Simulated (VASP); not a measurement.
# HfO2 (Fm-3m) in VASP: further runs, part 3 of 3

VASP 6.6.1. Earlier steps stand in the parts before.

## Step 6: Single point, r2SCAN

POSCAR

```
HfO2
1.0
    0.0000000000      2.5291823190      2.5291823190
    2.5291823190      0.0000000000      2.5291823190
    2.5291823190      2.5291823190      0.0000000000
Hf O
1 2
Direct
    0.0000000000      0.0000000000      0.0000000000
    0.2500000000      0.2500000000      0.2500000000
    0.7500000000      0.7500000000      0.7500000000
```

INCAR.step1

```
PREC     = Accurate       # precision mode
ENCUT    = 660            # plane-wave cutoff, eV
ISMEAR   = 1              # smearing method
SIGMA    = 0.2            # smearing width, eV
LREAL    = False          # projectors in reciprocal space
LASPH    = True           # aspherical terms in the spheres
NELM     = 120            # most SCF steps
NBANDS   = 18             # bands
GGA      = PE             # functional
ALGO     = Normal         # electronic algorithm
EDIFF    = 1E-5           # SCF threshold, eV
LWAVE    = True           # write WAVECAR
LCHARG   = False          # write CHGCAR
GGA_COMPAT= False
```

INCAR.step2

```
PREC     = Accurate       # precision mode
ENCUT    = 660            # plane-wave cutoff, eV
EDIFF    = 1E-6           # SCF threshold, eV
ISMEAR   = 1              # smearing method
SIGMA    = 0.2            # smearing width, eV
LREAL    = False          # projectors in reciprocal space
LASPH    = True           # aspherical terms in the spheres
NELM     = 120            # most SCF steps
ALGO     = Normal         # electronic algorithm
ISIF     = 2              # what is computed and relaxed
LWAVE    = False          # write WAVECAR
LCHARG   = True           # write CHGCAR
METAGGA  = R2SCAN         # meta-GGA
LMIXTAU  = True         
LELF     = True           # ELF
LVHAR    = True         
NBANDS   = 18             # bands
ISTART   = 1            
GGA_COMPAT= False
```

KPOINTS

```
regular mesh
0
Gamma
  6 6 6
```

Potentials or basis: VASP PAW PBE potentials, release 64 (Hf_pv, O).

Command:

```sh
$ cat potpaw_PBE.64/Hf_pv/POTCAR potpaw_PBE.64/O/POTCAR > POTCAR
$ cp INCAR.step1 INCAR
$ mpirun -np 1 vasp_std > vasp.out
$ cp INCAR.step2 INCAR
$ mpirun -np 1 vasp_std > vasp.out
```

OUTCAR:

```text
PREC = Accurate
   ENCUT = 660
   EDIFF = 1E-6
   ISMEAR = 1
   LREAL = False
   LASPH = True
   NELM = 120
   ISIF = 2
   METAGGA = R2SCAN
   ISTART = 1

 ion  position               nearest neighbor table
   1  0.000  0.000  0.000-   3 2.19   3 2.19   3 2.19   2 2.19   2 2.19   2 2.19   3 2.19   2 2.19

   2  0.250  0.250  0.250-   1 2.19   1 2.19   1 2.19   1 2.19
   3  0.750  0.750  0.750-   1 2.19   1 2.19   1 2.19   1 2.19

  LATTYP: Found a face centered cubic cell.
 ALAT       =     5.0583646380

  Lattice vectors:

 A1 = (   0.0000000000,   2.5291823190,   2.5291823190)
 A2 = (   2.5291823190,   0.0000000000,   2.5291823190)
 A3 = (   2.5291823190,   2.5291823190,   0.0000000000)

Analysis of symmetry for initial positions (statically):
=====================================================================
 Subroutine PRICEL returns:
 Original cell was already a primitive cell.

 Routine SETGRP: Setting up the symmetry group for a
 face centered cubic supercell.

[... 156 lines left out ...]
  free energy    TOTEN  =       -68.55970710 eV

  energy without entropy =      -68.56075871  energy(sigma->0) =      -68.56005764

 E-fermi :   4.0610     XC(G=0): -12.6176

 val. band max:        3.9644575801   @ k =   0.5000   0.5000   0.0000
 cond. band min:       8.2829269004   @ k =   0.5000   0.5000   0.0000
 fundamental gap:      4.3184693203
 Fermi energy:         4.0610299988

 k-point     1 :       0.0000    0.0000    0.0000
  band No.  band energies     occupation
      1     -26.6582      2.00000
      2     -26.6582      2.00000
      3     -26.6582      2.00000
      4     -15.8050      2.00000
      5     -12.7704      2.00000
      6      -1.5184      2.00000
[... 313 lines left out ...]
      5     -13.7369      2.00000
      6      -2.0003      2.00000
[... 10 lines left out ...]
     17      16.6697      0.00000
     18      17.6580      0.00000

------------------------ aborting loop because EDIFF is reached ----------------------------------------

  FORCE on cell =-STRESS in cart. coord.  units (eV):
  Direction    XX          YY          ZZ          XY          YZ          ZX
  --------------------------------------------------------------------------------------
  -------------------------------------------------------------------------------------
  Total       -0.8677455     -0.8677455     -0.8677455      0.0000000      0.0000000      0.0000000
  in kB      -42.9667555    -42.9667555    -42.9667555      0.0000000      0.0000000      0.0000000
  external PRESSURE =     -42.9667555 kB  Pullay stress =       0.0000000 kB

 VOLUME and BASIS-vectors are now :
 -----------------------------------------------------------------------------
  energy-cutoff  :      660.00
  volume of cell :       32.36
      direct lattice vectors                 reciprocal lattice vectors
     0.000000000  2.529182319  2.529182319    -0.197692351  0.197692351  0.197692351
     2.529182319  0.000000000  2.529182319     0.197692351 -0.197692351  0.197692351
     2.529182319  2.529182319  0.000000000     0.197692351  0.197692351 -0.197692351

 POSITION                                       TOTAL-FORCE (eV/Angst)
 -----------------------------------------------------------------------------------
      0.00000      0.00000      0.00000        -0.000000      0.000000     -0.000000
      1.26459      1.26459      1.26459        -0.000000     -0.000000     -0.000000
      3.79377      3.79377      3.79377         0.000000      0.000000      0.000000
 -----------------------------------------------------------------------------------
    total drift:                                0.000000     -0.000000      0.000000

  FREE ENERGIE OF THE ION-ELECTRON SYSTEM (eV)
  ---------------------------------------------------
  free  energy   TOTEN  =       -68.5597071022 eV

  energy  without entropy=      -68.5607587089  energy(sigma->0) =      -68.56005764
```

Wall time 40 s (1 thread of Intel Xeon 8481C, shared host); peak memory 0.18 GiB.

What came out:

```yaml
Free_energy: -68.5597 eV
Pressure: -4.3 GPa
Band_gap_on_the_k_mesh: 4.32 eV
```

Levels at points of the mesh, in eV from the valence-band top:
| k point | band 7 | band 8 | band 9 | band 10 | band 11 | band 12 | band 13 | band 14 | band 15 | band 16 |
| --- | --- | --- | --- | --- | --- | --- | --- | --- | --- | --- |
| (0.00, 0.00, 0.00) | -5.48 | -5.48 | -0.64 | -0.64 | -0.64 | 4.43 | 4.43 | 6.52 | 11.09 | 11.09 |
| (0.50, 0.00, 0.00) | -4.40 | -3.08 | -2.82 | -1.90 | -1.90 | 5.13 | 5.13 | 7.56 | 9.64 | 10.02 |
| (0.50, 0.50, 0.00) | -3.59 | -3.59 | -1.56 | -1.56 | 0.00 | 4.32 | 6.05 | 7.24 | 8.74 | 8.74 |

Caveat: the cell stands under tension; the PAW data sets were made with another functional, which shifts forces and pressure a little; spin-orbit coupling is left out, which moves the levels of the heavy elements.

## Step 7: Summary

| level | k mesh | cutoff (eV) | smearing | grid for exact exchange (PRECFOCK) | share of exact exchange | screening parameter | gap on the mesh (eV) | pressure (GPa) |
| --- | --- | --- | --- | --- | --- | --- | --- | --- |
| HSE06 | 4 × 4 × 4 | 520 | gaussian 0.01 eV | Normal | 0.25 | 0.2079 1/Å | 5.36 | -5.3 |
| PBE-based screened hybrid with 15 % exact exchange | 4 × 4 × 4 | 520 | gaussian 0.01 eV | Normal | 0.15 | 0.1 1/Å | 4.96 | -2.6 |
| HSE06 | 4 × 4 × 4 | 520 | methfessel-paxton 0.001 eV | Normal | 0.25 | 0.2079 1/Å | 5.36 | -5.3 |
| r2SCAN | 6 × 6 × 6 | 660 | gaussian 0.01 eV | - | - | - | 4.32 | -4.3 |
| r2SCAN | 6 × 6 × 6 | 660 | methfessel-paxton 0.2 eV | - | - | - | 4.32 | -4.3 |

Alike in all rows: task single point; potentials or basis VASP PAW PBE potentials, release 64 (Hf_pv, O); no spin polarisation; cell as given.

Caveats: some runs use coarse meshes; the PAW data sets were made with another functional, which shifts forces and pressure a little; spin-orbit coupling is left out, which moves the levels of the heavy elements; the cell stands under tension (at least some runs).

Absolute energies hang on the potentials; compare differences alone.
